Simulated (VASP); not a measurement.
# Si (Im-3m) in VASP: further runs

Si is run at these levels: PBE+D3(BJ); tasks: single point, relaxation of cell and atoms.

All numbers are computed with VASP 6.6.1; they aren't measurements. Logs are shortened: lines on timing, memory, paths and dates and some standing lists are left out, and cuts for length are marked.

**1. The cell of the first run**

It takes space group Im-3m (No. 229, cubic). Conventional cell: a = 3.029 Å, b = 3.029 Å, c = 3.029 Å, α = 90.00°, β = 90.00°, γ = 90.00°. Within 3.5 Å of Si (site symmetry m-3m) lie 14 Si at 2.62 to 3.03 Å.

This isn't the form of Si at room conditions, which is diamond.

**2. Single point, PBE+D3(BJ)**

File INCAR:

```
SYSTEM = Si
PREC = Accurate
ENCUT = 520
EDIFF = 1E-6
ISMEAR = 0
SIGMA = 0.1
LREAL = .FALSE.
LASPH = .TRUE.
NELM = 80
ALGO = Normal
ISIF = 2
LWAVE = .FALSE.
LCHARG = .FALSE.
GGA = PE
IVDW = 12
NBANDS = 8
```

File KPOINTS:

```
regular mesh
0
G
  20 20 20
  0 0 0
```

File POSCAR:

```
Si
1.0
   -1.5145136820      1.5145136820      1.5145136820
    1.5145136820     -1.5145136820      1.5145136820
    1.5145136820      1.5145136820     -1.5145136820
Si
1
Direct
    0.0000000000      0.0000000000      0.0000000000
```

Potentials or basis: VASP PAW PBE potentials, release 64 (Si).

Run with:

```
$ cat potpaw_PBE.64/Si/POTCAR > POTCAR
$ mpirun -np 1 vasp_std > vasp.out
```

OUTCAR:

```text
SYSTEM = Si
   PREC = Accurate
   ENCUT = 520
   EDIFF = 1E-6
   ISMEAR = 0
   LREAL = .FALSE.
   LASPH = .TRUE.
   NELM = 80
   ISIF = 2
   GGA = PE
   IVDW = 12
 IVDW          = 12

 ion  position               nearest neighbor table
   1  0.000  0.000  0.000-

  LATTYP: Found a body centered cubic cell.
 ALAT       =     3.0290273640

  Lattice vectors:

 A1 = (  -1.5145136820,   1.5145136820,   1.5145136820)
 A2 = (   1.5145136820,  -1.5145136820,   1.5145136820)
 A3 = (   1.5145136820,   1.5145136820,  -1.5145136820)

Analysis of symmetry for initial positions (statically):
=====================================================================
 Subroutine PRICEL returns:
 Original cell was already a primitive cell.

 Routine SETGRP: Setting up the symmetry group for a
 body centered cubic supercell.

 Subroutine GETGRP returns: Found 48 space group operations
 (whereof 48 operations were pure point group operations)
 out of a pool of 48 trial point group operations.

The static configuration has the point symmetry O_h .

Analysis of symmetry for dynamics (positions and initial velocities):
=====================================================================
 Subroutine PRICEL returns:
 Original cell was already a primitive cell.

 Routine SETGRP: Setting up the symmetry group for a
 body centered cubic supercell.

 Subroutine GETGRP returns: Found 48 space group operations
 (whereof 48 operations were pure point group operations)
 out of a pool of 48 trial point group operations.

The dynamic configuration has the point symmetry O_h .

 Subroutine INISYM returns: Found 48 space group operations
 (whereof 48 operations are pure point group operations),
 and found     1 'primitive' translations

----------------------------------------------------------------------------------------

                                     Primitive cell

  volume of cell :      13.8957

  direct lattice vectors                    reciprocal lattice vectors
    -1.514513682  1.514513682  1.514513682     0.000000000  0.330138979  0.330138979
     1.514513682 -1.514513682  1.514513682     0.330138979  0.000000000  0.330138979
     1.514513682  1.514513682 -1.514513682     0.330138979  0.330138979  0.000000000

  length of vectors
     2.623214646  2.623214646  2.623214646     0.466887021  0.466887021  0.466887021

  position of ions in fractional coordinates (direct lattice)
     0.000000000  0.000000000  0.000000000

  ion indices of the primitive-cell ions
   primitive index   ion index
                 1           1

----------------------------------------------------------------------------------------

 KPOINTS: regular mesh

Automatic generation of k-mesh.
 Grid dimensions read from file:
 generate k-points for:   20   20   20

 Generating k-lattice:

  Cartesian coordinates                     Fractional coordinates (reciprocal lattice)
     0.000000000  0.016506949  0.016506949     0.050000000  0.000000000  0.000000000
     0.016506949  0.000000000  0.016506949     0.000000000  0.050000000  0.000000000
     0.016506949  0.016506949  0.000000000     0.000000000  0.000000000  0.050000000

  Length of vectors
     0.023344351  0.023344351  0.023344351

  Shift w.r.t. Gamma in fractional coordinates (k-lattice)
     0.000000000  0.000000000  0.000000000

 Subroutine IBZKPT returns following result:
 ===========================================

 Found    256 irreducible k-points:

 Following reciprocal coordinates:
            Coordinates               Weight
  0.000000  0.000000  0.000000      1.000000
  0.050000  0.000000  0.000000     12.000000
  0.100000  0.000000  0.000000     12.000000
  0.150000  0.000000  0.000000     12.000000
  0.200000  0.000000  0.000000     12.000000
  0.250000  0.000000  0.000000     12.000000
[... 16 lines left out ...]
  0.200000  0.100000  0.000000     48.000000
  0.250000  0.100000  0.000000     48.000000
 [... further k-points ...]
   k-points           NKPTS =    256   k-points in BZ     NKDIM =    256   number of bands    NBANDS=      8
   number of dos      NEDOS =    301   number of ions     NIONS =      1
   total plane-waves  NPLWV =   8000
   dimension x,y,z NGX =    20 NGY =   20 NGZ =   20
   dimension x,y,z NGXF=    40 NGYF=   40 NGZF=   40
   ions per type =               1
   NGX,Y,Z   is equivalent  to a cutoff of  12.67, 12.67, 12.67 a.u.
   NGXF,Y,Z  is equivalent  to a cutoff of  25.35, 25.35, 25.35 a.u.
 SYSTEM =  Si
   PREC   = accura    normal or accurate (medium, high low for compatibility)
   ISTART =      0    job   : 0-new  1-cont  2-samecut
   ICHARG =      2    charge: 1-file 2-atom 10-const
   ISPIN  =      1    spin polarized calculation?
   LNONCOLLINEAR =      F non collinear calculations
   LSORBIT =      F    spin-orbit coupling
   LASPH  =      T    aspherical Exc in radial PAW
   ENCUT  =  520.0 eV  38.22 Ry    6.18 a.u.   4.88  4.88  4.88*2*pi/ulx,y,z
   NELM   =     80;   NELMIN=  2; NELMDL= -5     # of ELM steps
   EDIFF  = 0.1E-05   stopping-criterion for ELM
   LREAL  =      F    real-space projection
   EDIFFG = 0.1E-04   stopping-criterion for IOM
   NSW    =      0    number of steps for IOM
   IBRION =     -1    ionic relax: 0-MD 1-quasi-New 2-CG
   NFREE  =      0    steps in history (QN), initial steepest desc. (CG)
   ISIF   =      2    stress and relaxation
   ISYM   =      2    0-nonsym 1-usesym 2-fastsym
   POTIM  = 0.5000    time-step for ionic-motion
   TEBEG  =    0.0;   TEEND  =   0.0 temperature during run
   PSTRESS=    0.0 pullay stress
   NELECT =       4.0000    total number of electrons
   NUPDOWN=      -1.0000    fix difference up-down
   EMIN   =  10.00;   EMAX   =-10.00  energy-range for DOS
   EFERMI =   0.00;   METHOD = LEGACY
   ISMEAR =     0;   SIGMA  =   0.10  broadening in eV -4-tet -1-fermi 0-gaus
   EFERMI_NEDOS =   21; number of points for ismear=-14 and -15
   IALGO  =     38    algorithm
   IMIX   =      4    mixing-type and parameters
     AMIX     =   0.40;   BMIX     =  1.00
     AMIX_MAG =   1.60;   BMIX_MAG =  1.00
  volume/ion in A,a.u.               =      13.90        93.77
  Fermi-wavevector in a.u.,A,eV,Ry     =   1.080940  2.042681 15.897476  1.168432
  Thomas-Fermi vector in A             =   2.216944
   LORBIT       =      0    0 simple, 1 ext, 2 COOP (PROOUT), +10 PAW based schemes
   GGA     = PE    functional components
   LHFCALC =     F    Hartree Fock is set to
   AEXX    =    0.0000 exact exchange contribution
   IVDW    =    12    specifies the selected vdW correction
   LEPSILON=     F    determine dielectric tensor
   LRPA    =     F    only Hartree local field effects (RPA)
 non-spin polarized calculation
 Gauss-broadening in eV      SIGMA  =   0.10
  energy-cutoff  :      520.00
  volume of cell :       13.90
 maximum number of plane-waves:       386
   NGX =  9   NGY =  9   NGZ =  9

 number of electron       4.0000000 magnetization

 Free energy of the ion-electron system (eV)
  ---------------------------------------------------
  ext. energy  EPLUGINS =         0.00000000
  ---------------------------------------------------
  free energy    TOTEN  =        -4.89287927 eV

  energy without entropy =       -4.89092665  energy(sigma->0) =       -4.89190296

 E-fermi :  10.6140     XC(G=0): -11.3603

 val. band max:       10.6103895687   @ k =  -0.2500   0.4000   0.0500
 cond. band min:      10.6181742724   @ k =   0.3500   0.2000   0.0000
 fundamental gap:      0.0077847037
 Fermi energy:        10.6139567922

 k-point     1 :       0.0000    0.0000    0.0000
  band No.  band energies     occupation
      1      -4.1086      2.00000
      2      22.6590      0.00000
      3      22.6590      0.00000
      4      22.6590      0.00000
      5      23.3569      0.00000
      6      23.3569      0.00000
      7      23.3569      0.00000
      8      27.1653      0.00000

 k-point     2 :       0.0500    0.0000    0.0000
  band No.  band energies     occupation
      1      -4.0293      2.00000
      2      21.4087      0.00000
      3      21.6994      0.00000
      4      22.5317      0.00000
      5      23.0821      0.00000
      6      24.1185      0.00000
      7      24.4487      0.00000
      8      26.4996      0.00000

 k-point     3 :       0.1000    0.0000    0.0000
  band No.  band energies     occupation
      1      -3.7916      2.00000
      2      19.4764      0.00000
      3      20.5916      0.00000
      4      22.1734      0.00000
      5      22.4114      0.00000
      6      24.4331      0.00000
      7      25.9518      0.00000
      8      25.9643      0.00000

 k-point     4 :       0.1500    0.0000    0.0000
  band No.  band energies     occupation
      1      -3.3961      2.00000
      2      17.3200      0.00000
      3      19.6032      0.00000
      4      21.5909      0.00000
      5      21.6563      0.00000
      6      23.8456      0.00000
      7      26.3998      0.00000
      8      27.0345      0.00000

 k-point     5 :       0.2000    0.0000    0.0000
  band No.  band energies     occupation
      1      -2.8436      2.00000
      2      15.1106      0.00000
      3      18.7451      0.00000
      4      20.7717      0.00000
      5      21.0754      0.00000
      6      23.1067      0.00000
      7      27.1292      0.00000
      8      27.3190      0.00000
[... 177 lines left out ...]
 k-point    22 :       0.1500    0.1000    0.0000
  band No.  band energies     occupation
      1      -2.6072      2.00000
      2      15.2885      0.00000
      3      16.6201      0.00000
      4      19.3045      0.00000
      5      22.8166      0.00000
      6      24.1011      0.00000
      7      26.2164      0.00000
      8      28.0551      0.00000

 k-point    23 :       0.2000    0.1000    0.0000
  band No.  band energies     occupation
      1      -1.8998      2.00000
      2      13.1439      0.00000
      3      15.8498      0.00000
      4      18.6087      0.00000
      5      22.2997      0.00000
      6      23.9806      0.00000
      7      26.4223      0.00000
      8      29.2799      0.00000

 k-point    24 :       0.2500    0.1000    0.0000
  band No.  band energies     occupation
      1      -1.0385      2.00000
      2      11.0646      0.00000
      3      15.2213      0.00000
      4      18.0202      0.00000
      5      21.7759      0.00000
      6      23.8095      0.00000
      7      26.8481      0.00000
      8      30.4042      0.00000

 [... further k-points ...]

------------------------ aborting loop because EDIFF is reached ----------------------------------------

 Edisp (eV)   -0.44617

 E8    (eV) :    -0.1822

  FORCE on cell =-STRESS in cart. coord.  units (eV):
  Direction    XX          YY          ZZ          XY          YZ          ZX
  --------------------------------------------------------------------------------------
  -------------------------------------------------------------------------------------
  Total      -0.00111    -0.00111    -0.00111     0.00000    -0.00000     0.00000
  in kB      -0.12824    -0.12824    -0.12824     0.00000    -0.00000     0.00000
  external pressure =       -0.13 kB  Pullay stress =        0.00 kB

 VOLUME and BASIS-vectors are now :
 -----------------------------------------------------------------------------
  energy-cutoff  :      520.00
  volume of cell :       13.90
      direct lattice vectors                 reciprocal lattice vectors
    -1.514513682  1.514513682  1.514513682     0.000000000  0.330138979  0.330138979
     1.514513682 -1.514513682  1.514513682     0.330138979  0.000000000  0.330138979
     1.514513682  1.514513682 -1.514513682     0.330138979  0.330138979  0.000000000

 POSITION                                       TOTAL-FORCE (eV/Angst)
 -----------------------------------------------------------------------------------
      0.00000      0.00000      0.00000        -0.000000     -0.000000      0.000000
 -----------------------------------------------------------------------------------
    total drift:                                0.000000      0.000000      0.000000

  FREE ENERGIE OF THE ION-ELECTRON SYSTEM (eV)
  ---------------------------------------------------
  free  energy   TOTEN  =        -5.3390472055 eV

  energy  without entropy=       -5.3370945818  energy(sigma->0) =       -5.33807089
```

Wall time 15 s (1 thread of Intel Xeon 8259CL, shared host); peak memory 0.15 GiB.

Results:

```yaml
Free_energy: -5.3390 eV
Pressure: 0.0 GPa
Band_gap_on_the_k_mesh: zero (bands 2 and 3 overlap by 16.35 eV)
Dispersion_energy_per_atom: -0.446 eV
```

**3. Relaxation of cell and atoms, PBE+D3(BJ)**

File INCAR:

```
PREC = Accurate ; ENCUT = 600
EDIFF = 1E-6 ; ISMEAR = 0
SIGMA = 0.1 ; LREAL = F
LASPH = T ; NELM = 60
ALGO = Normal ; ISIF = 3
LWAVE = F ; LCHARG = F
GGA = PE ; IVDW = 12
IBRION = 2 ; NSW = 80
EDIFFG = -0.01
```

File KPOINTS:

```
Automatic mesh
0
Gamma
  20 20 20
```

POSCAR is that of step 2.

Potentials or basis: VASP PAW PBE potentials, release 64 (Si).

Run with:

```
$ cat potpaw_PBE.64/Si/POTCAR > POTCAR
$ mpirun -np 1 vasp_std > vasp.out
```

It took 12 s on 1 thread of Intel Xeon 8259CL, shared host; peak memory 0.16 GiB.

Results (log left out):

| Item | Value |
| --- | --- |
| Free energy | -5.3391 eV |
| Pressure after relaxing | 0.0 GPa |
| Band gap on the k mesh | zero (bands 2 and 3 overlap by 16.35 eV) |
| Dispersion energy per atom | -0.446 eV |

Final structure:
```yaml
crystal:
  lattice:
    - [-1.51451, 1.51451, 1.51451]
    - [1.51451, -1.51451, 1.51451]
    - [1.51451, 1.51451, -1.51451]
  atoms:
    - { symbol: Si, position: [0.00000, 0.00000, 0.00000] }
```

Levels at points of the mesh, in eV from the Fermi level:
```
           k point  band 1  band 2  band 3  band 4  band 5  band 6
(0.00, 0.00, 0.00)  -14.72   12.05   12.05   12.05   12.74   12.74
(0.50, 0.00, 0.00)   -7.04   -6.84    5.76    7.62    8.43   10.18
(0.50, 0.50, 0.50)   -0.54   -0.54   -0.54    1.66    2.16    2.16
```
